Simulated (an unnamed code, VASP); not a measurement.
Two plane-wave programs on Zr3Nb6Ni11

File INCAR:

```
SYSTEM = Zr3Nb6Ni11
PREC     = Accurate       ! precision mode
ENCUT    = 520            ! plane-wave cutoff, eV
EDIFF    = 1E-6           ! SCF threshold, eV
ISMEAR   = 0              ! smearing method
SIGMA    = 0.1            ! smearing width, eV
LREAL    = Auto         
LASPH    = .TRUE.         ! aspherical terms in the spheres
NELM     = 100            ! most SCF steps
ALGO     = Normal         ! electronic algorithm
ISIF     = 2              ! what is computed and relaxed
LWAVE    = .FALSE.        ! write WAVECAR
LCHARG   = .FALSE.        ! write CHGCAR
GGA      = PE             ! functional
NBANDS   = 128            ! bands
LUSENCCL = .FALSE.
```

KPOINTS

```
Automatic mesh
0
G
  5 5 5
  0 0 0
```

File POSCAR:

```
Zr3Nb6Ni11
1.0
    6.6263790000     -0.0169510000     -0.3184430000
    0.0175630000      7.2389370000      0.4651890000
   -0.3177820000      0.4545470000      6.3037200000
Ni Nb Zr
11 6 3
Direct
    0.6746431636      0.9489208060      0.2646206407
    0.4414349110      0.5467584485      0.6615797963
    0.5229597863      0.2215157698      0.9475408383
    0.7631174945      0.0999874213      0.5877829243
    0.6143327802      0.5396031682      0.0287385254
    0.8553686914      0.0438489488      0.9483416549
    0.7429483738      0.6067674280      0.3911321994
    0.7216003106      0.7649267047      0.7090002175
    0.4275631612      0.9502400847      0.5302135797
    0.1265940002      0.4746117227      0.4091132377
    0.3765922573      0.7022195048      0.2832244287
    0.8264035169      0.4123833805      0.7606686061
    0.8581599414      0.2775360557      0.2370688472
    0.4702934794      0.8698748175      0.9296373952
    0.9499016595      0.7160619531      0.0786556527
    0.2380164773      0.4757228158      0.9913516080
    0.4967439073      0.3229649954      0.3857517961
    0.0862430936      0.7638872578      0.5956911627
    0.2044100721      0.0588529748      0.1778351171
    0.1698939032      0.1776734328      0.6753543099
```

Input for the unnamed code:

```yaml
crystal:
  lattice:
    - [6.626379, -0.016951, -0.318443]
    - [0.017563, 7.238937, 0.465189]
    - [-0.317782, 0.454547, 6.30372]
  atoms:
    - { symbol: Ni, position: [0.6746431636, 0.948920806, 0.2646206407] }
    - { symbol: Ni, position: [0.441434911, 0.5467584485, 0.6615797963] }
    - { symbol: Ni, position: [0.5229597863, 0.2215157698, 0.9475408383] }
    - { symbol: Ni, position: [0.7631174945, 0.0999874213, 0.5877829243] }
    - { symbol: Ni, position: [0.6143327802, 0.5396031682, 0.0287385254] }
    - { symbol: Ni, position: [0.8553686914, 0.0438489488, 0.9483416549] }
    - { symbol: Ni, position: [0.7429483738, 0.606767428, 0.3911321994] }
    - { symbol: Ni, position: [0.7216003106, 0.7649267047, 0.7090002175] }
    - { symbol: Ni, position: [0.4275631612, 0.9502400847, 0.5302135797] }
    - { symbol: Ni, position: [0.1265940002, 0.4746117227, 0.4091132377] }
    - { symbol: Ni, position: [0.3765922573, 0.7022195048, 0.2832244287] }
    - { symbol: Nb, position: [0.8264035169, 0.4123833805, 0.7606686061] }
    - { symbol: Nb, position: [0.8581599414, 0.2775360557, 0.2370688472] }
    - { symbol: Nb, position: [0.4702934794, 0.8698748175, 0.9296373952] }
    - { symbol: Nb, position: [0.9499016595, 0.7160619531, 0.0786556527] }
    - { symbol: Nb, position: [0.2380164773, 0.4757228158, 0.991351608] }
    - { symbol: Nb, position: [0.4967439073, 0.3229649954, 0.3857517961] }
    - { symbol: Zr, position: [0.0862430936, 0.7638872578, 0.5956911627] }
    - { symbol: Zr, position: [0.2044100721, 0.0588529748, 0.1778351171] }
    - { symbol: Zr, position: [0.1698939032, 0.1776734328, 0.6753543099] }
basis:
  ecutwfc: 420
kpoints:
  mp_grid: { grid: [5, 5, 5] }
hamiltonian:
  xc: pbe
scf:
  occupations: { method: gaussian, width: 0.1 }
  n_extra_bands: 10
output:
  forces: true
  stress: true
  eigenvalues: true
  populations: true
  dos:
    method: { smearing: { sigma: 0.1, scheme: gaussian } }
    projected: true
    de: 0.02
  write_density: true
  write_potential: true
  elf: true
  volumetric_format: npy
```

Alike in both runs: task single point; functional PBE; k mesh 5 × 5 × 5; occupations gaussian, width 0.1 eV; no spin polarisation.

|  | VASP | unnamed code |
| --- | --- | --- |
| version | VASP 6.6.1 | unnamed code |
| potentials or method | VASP PAW PBE potentials, release 64 (Ni, Nb_sv, Zr_sv) | scalar-relativistic, plane waves, PAW |
| plane-wave cutoff (eV) | 520 | 420 |
| valence electrons in the cell | 224 | 312 |

```tsv
	VASP	unnamed code	unnamed code less VASP
gap on the k mesh at the Fermi level (eV)	none	none	-
rms of the force components (eV/Å)	0.052	0.052	-0.0005
```

Atom by atom the forces differ by 0.008 eV/Å (rms over components). A gap of «none» marks a metal or a gap that the smearing closes. VASP's potentials hold 224 valence electrons a cell and the unnamed code's 312, so a difference there can come from the potentials and not from the codes.

Cost of the runs:

|  | unnamed code | VASP |
| --- | --- | --- |
| wall time | 5.3 min | not given |
| run on | 2 threads | 1 MPI rank |
| processor | AMD EPYC 7R13 (Zen 3) | AMD EPYC 7R13 (Zen 3) |
| GPUs | none | 1 NVIDIA H100 GPU |
| launch command | `dft run input.yaml --threads 2 --pin off --max-ram 5120MiB --backend cpu --events-out ev --progress --plain --runs-dir out` | `mpirun -np 1 vasp_std > vasp.out` |

Each run was timed once on a shared host, so it is rough. A time includes anything else that the run computed. The unnamed code was a development build. These times show the scale of the cost.
